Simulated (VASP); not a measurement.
Set up this calculation in VASP 6.6.1, as the native input.

```
Task                   : single point
Functional             : PBE
Potentials or basis    : VASP PAW PBE potentials, release 64 (Sc_sv, Ga_d, N)
Cutoff                 : 520 eV
k mesh                 : 4 × 4 × 4
Occupations            : gaussian, width 0.1 eV
Spin                   : no spin polarisation
Dipole correction      : no
Further INCAR settings : ALGO = Normal; EDIFF = 1e-06; NBANDS = 39
```

The structure of ScGa3N2 lies in POSCAR:

```
ScGa3N2
1.0
    4.0575474900      0.0000000000      0.0000000000
    0.0000000000      4.0575474900      0.0000000000
    0.0000000000      0.0000000000      7.1113915500
Sc Ga N
1 3 2
Direct
    0.5000000000      0.5000000000      0.6911311100
    0.0000000000      0.5000000000      0.1981890000
    0.5000000000      0.0000000000      0.1981890000
    0.0000000000      0.0000000000      0.8990588900
    0.0000000000      0.5000000000      0.5234104100
    0.5000000000      0.0000000000      0.5234104100
```

The cell was generated, and may not be a known phase.

The input as run:

INCAR

```
SYSTEM = ScGa3N2
PREC = Accurate ; ENCUT = 520
EDIFF = 1E-6 ; ISMEAR = 0
SIGMA = 0.1 ; LREAL = .FALSE.
LASPH = .TRUE. ; NELM = 80
ALGO = Normal ; ISIF = 2
LWAVE = .FALSE. ; LCHARG = .FALSE.
GGA = PE ; NBANDS = 39
```

KPOINTS

```
Automatic mesh
0
G
  4 4 4
  0 0 0
```

Potentials or basis: VASP PAW PBE potentials, release 64 (Sc_sv, Ga_d, N).

The run is started by

```bash
$ cat potpaw_PBE.64/Sc_sv/POTCAR potpaw_PBE.64/Ga_d/POTCAR potpaw_PBE.64/N/POTCAR > POTCAR
$ mpirun -np 1 vasp_std > vasp.out
```

It gave:

```yaml
Pressure: -14.2 GPa
Largest_force: 4.044 eV/Å
Band_gap_on_the_k_mesh: zero (bands 30 and 31 overlap by 1.02 eV)
```

Caveat: the k points lie up to 0.39 Å⁻¹ apart, too coarse for converged energies and pressures of a metal; forces of over 1 eV/Å act on the atoms, so gaps and moduli don't describe the material at rest.

Wall time 61 s on 1 thread of Intel(R) Xeon(R) 6975P-C (Granite Rapids), with other jobs on the host, peak memory 0.25 GiB.
